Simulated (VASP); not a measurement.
Input of a VASP 6.6.1 run:

File INCAR:

```
PREC = Accurate ; ENCUT = 500
EDIFF = 1E-6 ; ISMEAR = -1
SIGMA = 0.1 ; LREAL = False
LASPH = True ; NELM = 120
ALGO = Normal ; ISIF = 2
LWAVE = False ; LCHARG = True
GGA = PE ; LELF = True
LVHAR = True ; NBANDS = 31
GGA_COMPAT = False
```

Contents of KPOINTS:

```
Automatic mesh
0
Gamma
  5 5 5
```

POSCAR

```
Ga3Cl
1.0
    4.4745014251      0.0000000000      0.0000000000
    0.0000000000      4.4745014251      0.0000000000
    0.0000000000      0.0000000000      4.4745014251
Cl Ga
1 3
Direct
    0.0000000000      0.0000000000      0.0000000000
    0.0000000000      0.5000000000      0.5000000000
    0.5000000000      0.0000000000      0.5000000000
    0.5000000000      0.5000000000      0.0000000000
```

Potentials or basis: VASP PAW PBE potentials, release 64 (Cl, Ga_d).

Command:

```console
$ cat potpaw_PBE.64/Cl/POTCAR potpaw_PBE.64/Ga_d/POTCAR > POTCAR
$ mpirun -np 1 vasp_std > vasp.out
```

Q: Estimate the band gap on the k mesh.

A: Zero (bands 23 and 24 overlap by 0.42 eV).

Q: Estimate the pressure.

A: 0.0 GPa.

The PBE single point behind this (4 atoms in its input) took 47 s on one MPI rank of Intel Xeon (Emerald Rapids). The host was shared with other jobs, which can slow a run.
